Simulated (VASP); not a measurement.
Here is a VASP 6.6.1 calculation.

File INCAR:

```
SYSTEM = Cu
  PREC = Accurate
  ENCUT = 600
  EDIFF = 1E-6
  ISMEAR = 0
  SIGMA = 0.1
  LREAL = .FALSE.
  LASPH = .TRUE.
  NELM = 120
  ALGO = Normal
  ISIF = 2
  LWAVE = .FALSE.
  LCHARG = .FALSE.
  GGA = PS
  IVDW = 12
  NBANDS = 12
  GGA_COMPAT = .FALSE.
```

KPOINTS

```
regular mesh
0
G
  20 20 20
  0 0 0
```

Contents of POSCAR:

```
Cu
1.0
    0.0000000000      1.7550411952      1.7550411952
    1.7550411952      0.0000000000      1.7550411952
    1.7550411952      1.7550411952      0.0000000000
Cu
1
Direct
    0.0000000000      0.0000000000      0.0000000000
```

Potentials or basis: VASP PAW PBE potentials, release 64 (Cu).

Command:

```bash
$ cat potpaw_PBE.64/Cu/POTCAR > POTCAR
$ mpirun -np 1 vasp_std > vasp.out
```

Estimate the band gap on the k mesh.

zero (an odd number of electrons rules out a gap without spin polarisation).

Predict the pressure.

0.8 GPa.

What does it give for the dispersion energy per atom?

-0.573 eV.

Caveat: the PAW data sets were made with another functional, which shifts forces and pressure a little.

The PBEsol+D3(BJ) single point behind this took 26 s on one MPI rank of Intel Xeon (Emerald Rapids). The host was shared, so the time is rough.
